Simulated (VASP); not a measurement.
# GaN in VASP: single point with LDA

Aim: the single point of GaN with LDA.

Program: VASP 6.6.1. These are calculated values, not measurements. Logs are shortened: lines on timing, memory, paths and dates and some standing lists are left out, and cuts for length are marked.

### 1 The cell of the first run

The cell holds a slab with vacuum, 2 atoms: a = 3.140 Å, b = 3.140 Å, c = 21.140 Å, α = 90.00°, β = 90.00°, γ = 120.00°.

### 2 Single point, LDA

The input, INCAR:

```
  PREC = Accurate
  ENCUT = 520
  EDIFF = 1E-6
  ISMEAR = 0
  SIGMA = 0.04
  LREAL = False
  LASPH = True
  NELM = 120
  ALGO = Normal
  ISIF = 2
  LWAVE = False
  LCHARG = True
  LDIPOL = True
  IDIPOL = 3
  DIPOL = 0.5 0.5 0.646
  GGA = CA
  LELF = True
  LVHAR = True
  LVACPOTAV = True
  NBANDS = 16
  GGA_COMPAT = False
  NELMDL = -8
```

The input, KPOINTS:

```
regular mesh
0
Gamma
  12 12 1
```

The input, POSCAR:

```
GaN
1.0
    3.1397716918      0.0000000000      0.0000000000
   -1.5698858459      2.7191220472      0.0000000000
    0.0000000000      0.0000000000     21.1400000000
Ga N
1 1
Direct
    0.3333333333      0.6666666667      0.6457646393
    0.0000000000      0.0000000000      0.6465537871
```

Potentials or basis: VASP PAW LDA potentials, release 64 (Ga_d, N).

Launch:

```bash
> cat potpaw_LDA.64/Ga_d/POTCAR potpaw_LDA.64/N/POTCAR > POTCAR
> mpirun -np 1 vasp_std > vasp.out
```

OUTCAR:

```text
PREC = Accurate
   ENCUT = 520
   EDIFF = 1E-6
   ISMEAR = 0
   LREAL = False
   LASPH = True
   NELM = 120
   ISIF = 2
   GGA = CA
   NELMDL = -8

 ion  position               nearest neighbor table
   1  0.333  0.667  0.646-   2 1.81   2 1.81   2 1.81
   2  0.000  0.000  0.647-   1 1.81   1 1.81   1 1.81

  LATTYP: Found a hexagonal cell.
 ALAT       =     3.1397716918
 C/A-ratio  =     6.7329736284

  Lattice vectors:

 A1 = (   3.1397716918,   0.0000000000,   0.0000000000)
 A2 = (  -1.5698858459,   2.7191220472,   0.0000000000)
 A3 = (   0.0000000000,   0.0000000000,  21.1400000000)

Analysis of symmetry for initial positions (statically):
=====================================================================
 Subroutine PRICEL returns:
 Original cell was already a primitive cell.

 Routine SETGRP: Setting up the symmetry group for a
 hexagonal supercell.

 Subroutine GETGRP returns: Found  6 space group operations
 (whereof  6 operations were pure point group operations)
 out of a pool of 24 trial point group operations.

The static configuration has the point symmetry C_3v.

Analysis of symmetry for dynamics (positions and initial velocities):
=====================================================================
 Subroutine PRICEL returns:
 Original cell was already a primitive cell.

 Routine SETGRP: Setting up the symmetry group for a
 hexagonal supercell.

 Subroutine GETGRP returns: Found  6 space group operations
 (whereof  6 operations were pure point group operations)
 out of a pool of 24 trial point group operations.

The dynamic configuration has the point symmetry C_3v.

 Subroutine INISYM returns: Found  6 space group operations
 (whereof  6 operations are pure point group operations),
 and found     1 'primitive' translations

----------------------------------------------------------------------------------------

                                     Primitive cell

  volume of cell :     180.4811

  direct lattice vectors                    reciprocal lattice vectors
     3.139771692  0.000000000  0.000000000     0.318494495  0.183882883  0.000000000
    -1.569885846  2.719122047  0.000000000     0.000000000  0.367765765  0.000000000
     0.000000000  0.000000000 21.140000000     0.000000000  0.000000000  0.047303690

  length of vectors
     3.139771692  3.139771692 21.140000000     0.367765765  0.367765765  0.047303690

  position of ions in fractional coordinates (direct lattice)
     0.333333333  0.666666667  0.645764639
     0.000000000  0.000000000  0.646553787

  ion indices of the primitive-cell ions
   primitive index   ion index
                 1           1
                 2           2

----------------------------------------------------------------------------------------

 KPOINTS: regular mesh

Automatic generation of k-mesh.
 Grid dimensions read from file:
 generate k-points for:   12   12    1

 Generating k-lattice:

  Cartesian coordinates                     Fractional coordinates (reciprocal lattice)
     0.026541208  0.015323574  0.000000000     0.083333333  0.000000000  0.000000000
     0.000000000  0.030647147  0.000000000     0.000000000  0.083333333  0.000000000
     0.000000000  0.000000000  0.047303690     0.000000000  0.000000000  1.000000000

  Length of vectors
     0.030647147  0.030647147  0.047303690

  Shift w.r.t. Gamma in fractional coordinates (k-lattice)
     0.000000000  0.000000000  0.000000000

 Subroutine IBZKPT returns following result:
 ===========================================

 Found     19 irreducible k-points:

 Following reciprocal coordinates:
            Coordinates               Weight
  0.000000  0.000000  0.000000      1.000000
  0.083333  0.000000  0.000000      6.000000
  0.166667  0.000000  0.000000      6.000000
  0.250000 -0.000000  0.000000      6.000000
  0.333333  0.000000  0.000000      6.000000
  0.416667 -0.000000  0.000000      6.000000
[... 11 lines left out ...]
  0.333333  0.250000  0.000000     12.000000
  0.333333  0.333333  0.000000      2.000000
   k-points           NKPTS =     19   k-points in BZ     NKDIM =     19   number of bands    NBANDS=     16
   number of dos      NEDOS =    301   number of ions     NIONS =      2
   total plane-waves  NPLWV =  92160
   dimension x,y,z NGX =    24 NGY =   24 NGZ =  160
   dimension x,y,z NGXF=    48 NGYF=   48 NGZF=  320
   ions per type =               1   1
   NGX,Y,Z   is equivalent  to a cutoff of  12.71, 12.71, 12.58 a.u.
   NGXF,Y,Z  is equivalent  to a cutoff of  25.42, 25.42, 25.16 a.u.
 SYSTEM =  unknown system
   PREC   = accura    normal or accurate (medium, high low for compatibility)
   ISTART =      0    job   : 0-new  1-cont  2-samecut
   ICHARG =      2    charge: 1-file 2-atom 10-const
   ISPIN  =      1    spin polarized calculation?
   LNONCOLLINEAR =      F non collinear calculations
   LSORBIT =      F    spin-orbit coupling
   LASPH  =      T    aspherical Exc in radial PAW
   ENCUT  =  520.0 eV  38.22 Ry    6.18 a.u.   5.84  5.84 39.31*2*pi/ulx,y,z
   NELM   =    120;   NELMIN=  2; NELMDL= -8     # of ELM steps
   EDIFF  = 0.1E-05   stopping-criterion for ELM
   LREAL  =      F    real-space projection
[... 7 lines left out ...]
   TEBEG  =    0.0;   TEEND  =   0.0 temperature during run
   PSTRESS=    0.0 pullay stress
   NELECT =      18.0000    total number of electrons
   NUPDOWN=      -1.0000    fix difference up-down
   EMIN   =  10.00;   EMAX   =-10.00  energy-range for DOS
   EFERMI =   0.00;   METHOD = LEGACY
   ISMEAR =     0;   SIGMA  =   0.04  broadening in eV -4-tet -1-fermi 0-gaus
   EFERMI_NEDOS =   21; number of points for ismear=-14 and -15
   IALGO  =     38    algorithm
   IMIX   =      4    mixing-type and parameters
     AMIX     =   0.40;   BMIX     =  1.00
     AMIX_MAG =   1.60;   BMIX_MAG =  1.00
  volume/ion in A,a.u.               =      90.24       608.97
  Fermi-wavevector in a.u.,A,eV,Ry     =   0.759198  1.434676  7.842149  0.576382
  Thomas-Fermi vector in A             =   1.857939
   LORBIT       =      0    0 simple, 1 ext, 2 COOP (PROOUT), +10 PAW based schemes
   GGA     = CA    functional components
   LHFCALC =     F    Hartree Fock is set to
   AEXX    =    0.0000 exact exchange contribution
   IVDW    =     0    specifies the selected vdW correction
   LEPSILON=     F    determine dielectric tensor
   LRPA    =     F    only Hartree local field effects (RPA)
 non-spin polarized calculation
 Gauss-broadening in eV      SIGMA  =   0.04
  energy-cutoff  :      520.00
  volume of cell :      180.48
 maximum number of plane-waves:      4884
 NGX is ok and might be reduce to    24
   NGX = 11   NGY = 11   NGZ = 79

 dipolmoment           0.000000      0.000000     -0.000001 electrons x Angstroem

 number of electron      18.0000015 magnetization

 dipolmoment           0.000000      0.000000      0.004965 electrons x Angstroem

 Free energy of the ion-electron system (eV)
  ---------------------------------------------------
  ext. energy  EPLUGINS =         0.00000000
  ---------------------------------------------------
  free energy    TOTEN  =       -12.93821964 eV

  energy without entropy =      -12.93821964  energy(sigma->0) =      -12.93821964

 E-fermi :  -4.1587     XC(G=0):  -2.1947

 val. band max:       -4.3262493141   @ k =   0.3333   0.3333   0.0000
 cond. band min:      -1.7889549097   @ k =   0.0000   0.0000   0.0000
 fundamental gap:      2.5372944044
 Fermi energy:        -4.1587011077

 k-point     1 :       0.0000    0.0000    0.0000
  band No.  band energies     occupation
      1     -19.8006      2.00000
      2     -17.7734      2.00000
      3     -17.7734      2.00000
      4     -17.4195      2.00000
      5     -17.4195      2.00000
      6     -16.7048      2.00000
[... 8 lines left out ...]
     15       3.0482      0.00000
     16       3.4035      0.00000

 k-point     2 :       0.0833    0.0000    0.0000
  band No.  band energies     occupation
      1     -19.7401      2.00000
      2     -17.7744      2.00000
      3     -17.7499      2.00000
      4     -17.4302      2.00000
      5     -17.4210      2.00000
      6     -16.6691      2.00000
[... 8 lines left out ...]
     15       3.2115      0.00000
     16       3.4774      0.00000

 k-point     3 :       0.1667    0.0000    0.0000
  band No.  band energies     occupation
      1     -19.5796      2.00000
      2     -17.7687      2.00000
      3     -17.6846      2.00000
      4     -17.4591      2.00000
      5     -17.4251      2.00000
      6     -16.5543      2.00000
[... 8 lines left out ...]
     15       3.6622      0.00000
     16       3.6920      0.00000

 k-point     4 :       0.2500   -0.0000    0.0000
  band No.  band energies     occupation
      1     -19.3780      2.00000
      2     -17.7391      2.00000
      3     -17.5926      2.00000
      4     -17.4975      2.00000
      5     -17.4307      2.00000
      6     -16.3381      2.00000
[... 8 lines left out ...]
     15       4.0680      0.00000
     16       4.1924      0.00000
[... 229 lines left out ...]
 k-point    17 :       0.2500    0.2500    0.0000
  band No.  band energies     occupation
      1     -19.0461      2.00000
      2     -17.6905      2.00000
      3     -17.5476      2.00000
      4     -17.4660      2.00000
      5     -17.4171      2.00000
      6     -15.4134      2.00000
[... 8 lines left out ...]
     15       5.6900      0.00000
     16       5.7359      0.00000

 k-point    18 :       0.3333    0.2500    0.0000
  band No.  band energies     occupation
      1     -18.9967      2.00000
      2     -17.6706      2.00000
      3     -17.5521      2.00000
      4     -17.4763      2.00000
      5     -17.4056      2.00000
      6     -15.1089      2.00000
[... 8 lines left out ...]
     15       6.6152      0.00000
     16       6.6773      0.00000

 k-point    19 :       0.3333    0.3333    0.0000
  band No.  band energies     occupation
      1     -18.9748      2.00000
      2     -17.6707      2.00000
      3     -17.5490      2.00000
      4     -17.4850      2.00000
      5     -17.4065      2.00000
      6     -14.9817      2.00000
[... 8 lines left out ...]
     15       7.3383      0.00000
     16       7.8129      0.00000

------------------------ aborting loop because EDIFF is reached ----------------------------------------

  FORCE on cell =-STRESS in cart. coord.  units (eV):
  Direction    XX          YY          ZZ          XY          YZ          ZX
  --------------------------------------------------------------------------------------
  -------------------------------------------------------------------------------------
  Total        0.7820413      0.7820413     -0.0135613      0.0000000      0.0000000      0.0000000
  in kB        6.9423820      6.9423820     -0.1203870      0.0000000      0.0000000      0.0000000
  external PRESSURE =       4.5881256 kB  Pullay stress =       0.0000000 kB

 VOLUME and BASIS-vectors are now :
 -----------------------------------------------------------------------------
  energy-cutoff  :      520.00
  volume of cell :      180.48
      direct lattice vectors                 reciprocal lattice vectors
     3.139771692  0.000000000  0.000000000     0.318494495  0.183882883  0.000000000
    -1.569885846  2.719122047  0.000000000     0.000000000  0.367765765  0.000000000
     0.000000000  0.000000000 21.140000000     0.000000000  0.000000000  0.047303690

 POSITION                                       TOTAL-FORCE (eV/Angst)
 -----------------------------------------------------------------------------------
     -0.00000      1.81275     13.65146        -0.000000      0.000000      0.065882
      0.00000      0.00000     13.66815         0.000000     -0.000000     -0.065882
 -----------------------------------------------------------------------------------
    total drift:                               -0.000005      0.000004     -0.000973

  FREE ENERGIE OF THE ION-ELECTRON SYSTEM (eV)
  ---------------------------------------------------
  free  energy   TOTEN  =       -12.9382196392 eV

  energy  without entropy=      -12.9382196392  energy(sigma->0) =      -12.93821964

 vacuum level on the upper side and lower side of the slab         1.353         1.248
```

Run time: 1.7 min. Hardware: 1 thread of Intel Xeon 8481C, shared host; peak memory 0.25 GiB.

What came out:

| Item | Value |
| --- | --- |
| Free energy | -12.9382 eV |
| Largest force | 0.066 eV/Å |
| Band gap on the k mesh | 2.54 eV (least direct gap 2.71 eV) |

Forces in eV/Å, atoms in the order of the input:
```
Ga   0.000  0.000  0.066
N    0.000  0.000 -0.066
```
